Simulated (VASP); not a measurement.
# LaBe2Si2 (I4/mmm) in VASP: single point with PBE

Aim: the single point of LaBe2Si2 with PBE.

Everything below comes from runs of VASP 6.6.1. Logs are shortened: lines on timing, memory, paths and dates and some standing lists are left out, and cuts for length are marked.

**1. The cell of the first run**

The structure is tetragonal, space group I4/mmm (No. 139). The conventional cell has a = 4.060 Å, b = 4.060 Å, c = 9.363 Å, α = 90.00°, β = 90.00°, γ = 90.00°. Within 4.1 Å of La (site symmetry 4/mmm) lie 8 Be at 3.10 Å and 10 Si at 3.10 to 3.51 Å and 4 La at 4.06 Å. Within 3.1 Å of Be (site symmetry -4m2) lie 4 Si at 2.34 Å and 4 Be at 2.87 Å and 4 La at 3.10 Å. Within 3.2 Å of Si (site symmetry 4mm) lie 1 Si at 2.34 Å and 4 Be at 2.34 Å and 4 La at 3.10 Å.

**2. Single point, PBE**

Contents of POSCAR:

```
LaBe2Si2
1.0
    0.0000000000      4.0600310000      0.0000000000
    4.0600310000      0.0000000000      0.0000000000
    2.0300150000      2.0300150000     -4.6814440000
La Be Si
1 2 2
Direct
    0.0000000000      0.0000000000      0.0000000000
    0.7500000000      0.2500000000      0.5000000000
    0.2500000000      0.7500000000      0.5000000000
    0.3750000000      0.3750000000      0.2500000000
    0.6250000000      0.6250000000      0.7500000000
```

Contents of INCAR.step1:

```
ALGO = Normal
EDIFF = 1E-6
ENCUT = 520
GGA = PE
GGA_COMPAT = False
ISIF = 2
ISMEAR = -1
LASPH = True
LCHARG = True
LMAXMIX = 6
LORBIT = 11
LREAL = False
LWAVE = False
NBANDS = 20
NEDOS = 2001
NELM = 200
PREC = Accurate
SIGMA = 0.1
```

Contents of KPOINTS.step1:

```
k-points
0
Gamma
  9 9 9
```

Contents of INCAR.step2:

```
ALGO = Normal
EDIFF = 1E-6
ENCUT = 520
GGA = PE
GGA_COMPAT = False
ICHARG = 11
ISIF = 2
ISMEAR = -5
LASPH = True
LCHARG = False
LMAXMIX = 6
LORBIT = 10
LREAL = False
LWAVE = False
NBANDS = 20
NEDOS = 2001
NELM = 200
PREC = Accurate
SIGMA = 0.1
```

Contents of KPOINTS.step2:

```
k-points
0
Gamma
  14 14 14
```

Potentials or basis: VASP PAW PBE potentials, release 64 (La, Be, Si).

Command:

```sh
cat potpaw_PBE.64/La/POTCAR potpaw_PBE.64/Be/POTCAR potpaw_PBE.64/Si/POTCAR > POTCAR
cp INCAR.step1 INCAR
cp KPOINTS.step1 KPOINTS
mpirun -np 1 vasp_std > vasp.out
cp INCAR.step2 INCAR
cp KPOINTS.step2 KPOINTS
mpirun -np 1 vasp_std > vasp.out
```

OUTCAR:

```text
EDIFF = 1E-6
   ENCUT = 520
   GGA = PE
   ICHARG = 11
   ISIF = 2
   ISMEAR = -5
   LASPH = True
   LORBIT = 10
   LREAL = False
   NELM = 200
   PREC = Accurate

 ion  position               nearest neighbor table
   1  0.000  0.000  0.000-   4 3.10   5 3.10   5 3.10   5 3.10   4 3.10   4 3.10   5 3.10   4 3.10

   2  0.750  0.250  0.500-   4 2.34   5 2.34   4 2.34   5 2.34
   3  0.250  0.750  0.500-   4 2.34   5 2.34   4 2.34   5 2.34
   4  0.375  0.375  0.250-   5 2.34   3 2.34   2 2.34   3 2.34   2 2.34   1 3.10   1 3.10   1 3.10
                             1 3.10
   5  0.625  0.625  0.750-   4 2.34   3 2.34   2 2.34   2 2.34   3 2.34   1 3.10   1 3.10   1 3.10
                             1 3.10

  LATTYP: Found a body centered tetragonal cell.
 ALAT       =     4.0600310000
 C/A-ratio  =     2.3061124410

  Lattice vectors:

 A1 = (  -2.0300150000,   2.0300160000,   4.6814440000)
 A2 = (   2.0300160000,  -2.0300150000,   4.6814440000)
 A3 = (   2.0300150000,   2.0300150000,  -4.6814440000)

Analysis of symmetry for initial positions (statically):
=====================================================================
 Subroutine PRICEL returns:
 Original cell was already a primitive cell.

 Routine SETGRP: Setting up the symmetry group for a
 body centered tetragonal supercell.

 Subroutine GETGRP returns: Found 16 space group operations
 (whereof 16 operations were pure point group operations)
 out of a pool of 16 trial point group operations.

The static configuration has the point symmetry D_4h.

Analysis of symmetry for dynamics (positions and initial velocities):
=====================================================================
 Subroutine PRICEL returns:
 Original cell was already a primitive cell.

 Routine SETGRP: Setting up the symmetry group for a
 body centered tetragonal supercell.

 Subroutine GETGRP returns: Found 16 space group operations
 (whereof 16 operations were pure point group operations)
 out of a pool of 16 trial point group operations.

The dynamic configuration has the point symmetry D_4h.

 Subroutine INISYM returns: Found 16 space group operations
 (whereof 16 operations are pure point group operations),
 and found     1 'primitive' translations

----------------------------------------------------------------------------------------

                                     Primitive cell

  volume of cell :      77.1682

  direct lattice vectors                    reciprocal lattice vectors
     0.000000000  4.060031000  0.000000000     0.000000000  0.246303538  0.106804626
     4.060031000  0.000000000  0.000000000     0.246303538  0.000000000  0.106804626
     2.030015000  2.030015000 -4.681444000     0.000000000  0.000000000 -0.213609305

  length of vectors
     4.060031000  4.060031000  5.491615402     0.268463519  0.268463519  0.213609305

  position of ions in fractional coordinates (direct lattice)
     0.000000000  0.000000000  0.000000000
     0.750000000  0.250000000  0.500000000
     0.250000000  0.750000000  0.500000000
     0.375000000  0.375000000  0.250000000
     0.625000000  0.625000000  0.750000000

  ion indices of the primitive-cell ions
   primitive index   ion index
                 1           1
                 2           2
                 3           3
                 4           4
                 5           5

----------------------------------------------------------------------------------------

 KPOINTS: k-points

Automatic generation of k-mesh.
 Grid dimensions read from file:
 generate k-points for:   14   14   14

 Generating k-lattice:

  Cartesian coordinates                     Fractional coordinates (reciprocal lattice)
     0.000000000  0.017593110  0.007628902     0.071428571  0.000000000  0.000000000
     0.017593110  0.000000000  0.007628902     0.000000000  0.071428571  0.000000000
     0.000000000  0.000000000 -0.015257808     0.000000000  0.000000000  0.071428571

  Length of vectors
     0.019175966  0.019175966  0.015257808

  Shift w.r.t. Gamma in fractional coordinates (k-lattice)
     0.000000000  0.000000000  0.000000000

 TETIRR: Found   7833 inequivalent tetrahedra from    16464

 Subroutine IBZKPT returns following result:
 ===========================================

 Found    244 irreducible k-points:

 Following reciprocal coordinates:
            Coordinates               Weight
  0.000000  0.000000  0.000000      1.000000
  0.071429  0.000000  0.000000      8.000000
  0.142857  0.000000  0.000000      8.000000
  0.214286  0.000000  0.000000      8.000000
  0.285714  0.000000 -0.000000      8.000000
  0.357143  0.000000  0.000000      8.000000
[... 16 lines left out ...]
  0.214286  0.142857  0.000000     16.000000
  0.285714  0.142857  0.000000     16.000000
 [... further k-points ...]
   k-points           NKPTS =    244   k-points in BZ     NKDIM =    244   number of bands    NBANDS=     20
   number of dos      NEDOS =   2001   number of ions     NIONS =      5
   total plane-waves  NPLWV =  37800
   dimension x,y,z NGX =    30 NGY =   30 NGZ =   42
   dimension x,y,z NGXF=    60 NGYF=   60 NGZF=   84
   ions per type =               1   2   2
   NGX,Y,Z   is equivalent  to a cutoff of  12.28, 12.28, 12.71 a.u.
   NGXF,Y,Z  is equivalent  to a cutoff of  24.57, 24.57, 25.43 a.u.
 SYSTEM =  unknown system
   PREC   = accura    normal or accurate (medium, high low for compatibility)
   ISTART =      0    job   : 0-new  1-cont  2-samecut
   ICHARG =     11    charge: 1-file 2-atom 10-const
   ISPIN  =      1    spin polarized calculation?
   LNONCOLLINEAR =      F non collinear calculations
   LSORBIT =      F    spin-orbit coupling
   LASPH  =      T    aspherical Exc in radial PAW
   ENCUT  =  520.0 eV  38.22 Ry    6.18 a.u.   7.55  7.55 10.21*2*pi/ulx,y,z
   NELM   =    200;   NELMIN=  2; NELMDL=  0     # of ELM steps
   EDIFF  = 0.1E-05   stopping-criterion for ELM
   LREAL  =      F    real-space projection
   EDIFFG = 0.1E-04   stopping-criterion for IOM
   NSW    =      0    number of steps for IOM
   IBRION =     -1    ionic relax: 0-MD 1-quasi-New 2-CG
   NFREE  =      0    steps in history (QN), initial steepest desc. (CG)
   ISIF   =      2    stress and relaxation
   ISYM   =      2    0-nonsym 1-usesym 2-fastsym
   POTIM  = 0.5000    time-step for ionic-motion
   TEBEG  =    0.0;   TEEND  =   0.0 temperature during run
   PSTRESS=    0.0 pullay stress
   NELECT =      23.0000    total number of electrons
   NUPDOWN=      -1.0000    fix difference up-down
   EMIN   =  10.00;   EMAX   =-10.00  energy-range for DOS
   EFERMI =   0.00;   METHOD = LEGACY
   ISMEAR =    -5;   SIGMA  =   0.10  broadening in eV -4-tet -1-fermi 0-gaus
   EFERMI_NEDOS =   21; number of points for ismear=-14 and -15
   IALGO  =     38    algorithm
   IMIX   =      4    mixing-type and parameters
     AMIX     =   0.40;   BMIX     =  1.00
     AMIX_MAG =   1.60;   BMIX_MAG =  1.00
  volume/ion in A,a.u.               =      15.43       104.15
  Fermi-wavevector in a.u.,A,eV,Ry     =   1.093548  2.066506 16.270495  1.195848
  Thomas-Fermi vector in A             =   2.229836
   LORBIT       =     10    0 simple, 1 ext, 2 COOP (PROOUT), +10 PAW based schemes
   GGA     = PE    functional components
   LHFCALC =     F    Hartree Fock is set to
   AEXX    =    0.0000 exact exchange contribution
   IVDW    =     0    specifies the selected vdW correction
   LEPSILON=     F    determine dielectric tensor
   LRPA    =     F    only Hartree local field effects (RPA)
 non-spin polarized calculation
 Fermi weights with tetrahedron method with Bloechl corrections
  energy-cutoff  :      520.00
  volume of cell :       77.17
 maximum number of plane-waves:      2105

 number of electron      23.0000000 magnetization

 Free energy of the ion-electron system (eV)
  ---------------------------------------------------
  ext. energy  EPLUGINS =         0.00000000
  ---------------------------------------------------
  free energy    TOTEN  =       -24.98912098 eV

  energy without entropy =      -24.98912098  energy(sigma->0) =      -24.98912098

 E-fermi :   9.1999     XC(G=0): -10.6340

 val. band max:        9.2937186395   @ k =  -0.2143   0.0000   0.3571
 cond. band min:       9.1164808350   @ k =  -0.2143  -0.2143   0.2143
 fundamental gap:     -0.1772378045
 Fermi energy:         9.1998987419

 k-point     1 :       0.0000    0.0000    0.0000
  band No.  band energies     occupation
      1     -23.1909      2.00000
      2      -7.2084      2.00000
      3      -6.9228      2.00000
      4      -6.9228      2.00000
      5      -2.0816      2.00000
      6       3.0492      2.00000
[... 12 lines left out ...]
     19      11.8864      0.00000
     20      12.2502      0.00000

 k-point     2 :       0.0714    0.0000    0.0000
  band No.  band energies     occupation
      1     -23.1891      2.00000
      2      -7.2078      2.00000
      3      -6.9631      2.00000
      4      -6.9195      2.00000
      5      -2.0058      2.00000
      6       2.7525      2.00000
[... 12 lines left out ...]
     19      11.8835      0.00000
     20      12.2272      0.00000
[... 465 lines left out ...]
      3      -7.1710      2.00000
      4      -7.0195      2.00000
      5      -1.1534      2.00000
      6       1.5250      2.00000
[... 12 lines left out ...]
     19      11.8480      0.00000
     20      12.1456      0.00000

 k-point    24 :       0.2857    0.1429    0.0000
  band No.  band energies     occupation
      1     -23.1626      2.00000
      2      -7.3582      2.00000
      3      -7.1935      2.00000
      4      -7.0009      2.00000
      5      -0.7936      2.00000
      6       1.2289      2.00000
[... 12 lines left out ...]
     19      11.8334      0.00000
     20      12.0522      0.00000

 [... further k-points ...]
[... 5 lines left out ...]
  --------------------------------------------------------------------------------------
  -------------------------------------------------------------------------------------
  Total        0.8910848      0.8910848      3.1463836      0.0000000      0.0000003      0.0000003
  in kB       18.5008246     18.5008246     65.3256465      0.0000000      0.0000070      0.0000070
  external PRESSURE =      34.1090986 kB  Pullay stress =       0.0000000 kB

 VOLUME and BASIS-vectors are now :
 -----------------------------------------------------------------------------
  energy-cutoff  :      520.00
  volume of cell :       77.17
      direct lattice vectors                 reciprocal lattice vectors
     0.000000000  4.060031000  0.000000000     0.000000000  0.246303538  0.106804626
     4.060031000  0.000000000  0.000000000     0.246303538  0.000000000  0.106804626
     2.030015000  2.030015000 -4.681444000     0.000000000  0.000000000 -0.213609305

 POSITION                                       TOTAL-FORCE (eV/Angst)
 -----------------------------------------------------------------------------------
      0.00000      0.00000      0.00000         0.000000      0.000000      0.000000
      2.03002      4.06003     -2.34072         0.000000      0.000000      0.000000
      4.06003      2.03002     -2.34072        -0.000000     -0.000000      0.000000
      2.03002      2.03002     -1.17036        -0.000000     -0.000000     -0.794828
      4.06003      4.06003     -3.51108         0.000000      0.000000      0.794828
 -----------------------------------------------------------------------------------
    total drift:                               -0.000000     -0.000000      0.000000

  FREE ENERGIE OF THE ION-ELECTRON SYSTEM (eV)
  ---------------------------------------------------
  free  energy   TOTEN  =       -24.9891209761 eV

  energy  without entropy=      -24.9891209761  energy(sigma->0) =      -24.98912098

 total charge

# of ion       s       p       d       f       tot
--------------------------------------------------
    1        2.016   5.635   0.864   0.185   8.699
    2        0.393   0.611   0.000   0.000   1.004
    3        0.393   0.611   0.000   0.000   1.004
    4        0.744   0.967   0.000   0.000   1.711
    5        0.744   0.967   0.000   0.000   1.711
--------------------------------------------------
tot          4.289   8.790   0.864   0.185  14.129
```

Run time: 8.1 min. Hardware: 1 thread of Intel Xeon 8481C, shared host; peak memory 0.54 GiB.

What came out:

| Property | Result |
| --- | --- |
| Valence electrons inside the program's atomic spheres | La 8.70; Be 1.00; Si 1.71 |

Caveat: spin-orbit coupling is left out, which moves the levels of the heavy elements.
